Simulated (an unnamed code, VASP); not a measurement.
**One calculation of Ga2Ge2O3, two programs**

```
Ga Ge O
1.0
     2.75842    1.59257    3.94440
    -2.75842    1.59257    3.94440
     0.00000   -3.18515    3.94440
Ga Ge O
2 2 3
Cartesian
  0.0000 0.0000 8.7440
  0.0000 0.0000 3.0892
  0.0000 0.0000 0.0000
  0.0000 0.0000 5.9166
  1.3792 0.7963 1.9722
  -1.3792 0.7963 1.9722
  0.0000 -1.5926 1.9722
```

Change from the starting cell: species swapped into the Bi2Pd3S2 type (R-3m, No. 166).

Alike in both runs: functional PBE; k mesh 3 × 3 × 3; occupations gaussian, width 0.15 eV; no spin polarisation.

The unnamed code relaxed the structure, and its values are those at the end. VASP's run is a single point on that final structure, the one shown.

|  | VASP | unnamed code |
| --- | --- | --- |
| version | VASP 6.6.1 | unnamed code |
| potentials or method | VASP PAW PBE potentials, release 64 (Ga_d, Ge_d, O) | scalar-relativistic, plane waves, PAW |
| plane-wave cutoff (eV) | 600 | 420 |
| valence electrons in the cell | 72 | 72 |

```csv
,VASP,unnamed code,unnamed code less VASP
gap on the k mesh at the Fermi level (eV),none,none,-
pressure (GPa),0.1,-0.1,-0.13
rms of the force components (eV/Å),0.013,0.011,-0.0019
```

A gap of «none» marks a metal or a gap that the smearing closes. The functional is the same, so the differences come from potentials, cutoffs and numerics.

The k mesh is coarse, so the values compare programs but aren't converged.

How long it took:

|  | unnamed code | VASP |
| --- | --- | --- |
| wall time | 5.2 s | not given |
| run on | 1 thread | 1 core |
| processor | AMD EPYC 9R45 (Zen 5) | Intel Xeon 8481C |
| launch command | `dft run input.yaml --threads 1 --pin off --max-ram 2560MiB --backend cpu --events-out ev --progress --plain --runs-dir out` | `mpirun -np 1 vasp_std > vasp.out` |

Each time is that of a single run on a shared host, so it is rough. The unnamed code's time covers its whole relaxation, of 5 steps. The unnamed code was a development build. These times show the scale of the cost.
